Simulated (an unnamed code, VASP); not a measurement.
## One calculation of As2O, two programs

```
As O
1.0
     6.26575    0.00000    0.00000
     0.00000    6.26575    0.00000
     0.00000    0.00000    2.75268
As O
4 2
Direct
  0.20533 0.20533 0.00000
  0.29467 0.70533 0.50000
  0.79467 0.79467 0.00000
  0.70533 0.29467 0.50000
  0.00000 0.00000 0.00000
  0.50000 0.50000 0.50000
```

Alike in both runs: task relaxation of cell and atoms; functional PBE; k mesh 6 × 6 × 14; occupations gaussian, width 0.1 eV; no spin polarisation.

|  | VASP | unnamed code |
| --- | --- | --- |
| version | VASP 6.6.1 | unnamed code |
| potentials or method | VASP PAW PBE potentials, release 64 (As, O) | scalar-relativistic, plane waves, PAW |
| plane-wave cutoff (eV) | 600 | 420 |
| valence electrons in the cell | 32 | 72 |

|  | VASP | unnamed code | unnamed code less VASP |
| --- | --- | --- | --- |
| gap on the k mesh at the Fermi level, each at its own relaxed structure (eV) | none | none | - |
| relaxed volume (Å³/atom) | 17.87 | 17.96 | +0.086 |
| relaxed length of the cell vector where the two differ most in proportion (Å) | 6.256 | 6.268 | +0.0125 |

A gap of «none» marks a metal or a gap that the smearing closes. VASP's potentials hold 32 valence electrons a cell and the unnamed code's 72, so a difference there can come from the potentials and not from the codes.

Run times:

|  | VASP | unnamed code |
| --- | --- | --- |
| wall time | not given | 92 s |
| run on | 1 core | 1 thread |
| processor | Intel Xeon Platinum 8488C (Sapphire Rapids) | Arm Neoverse V2 |
| launch command | `mpirun -np 1 vasp_std > vasp.out` | `dft run input.yaml --threads 1 --pin off --max-ram 2560MiB --backend cpu --events-out ev --progress --plain --runs-dir out` |

Each run was timed once on a host shared with other jobs, which can slow it. The unnamed code's time covers its whole relaxation, of 4 steps. The unnamed code was a development build. These times show the scale of the cost.
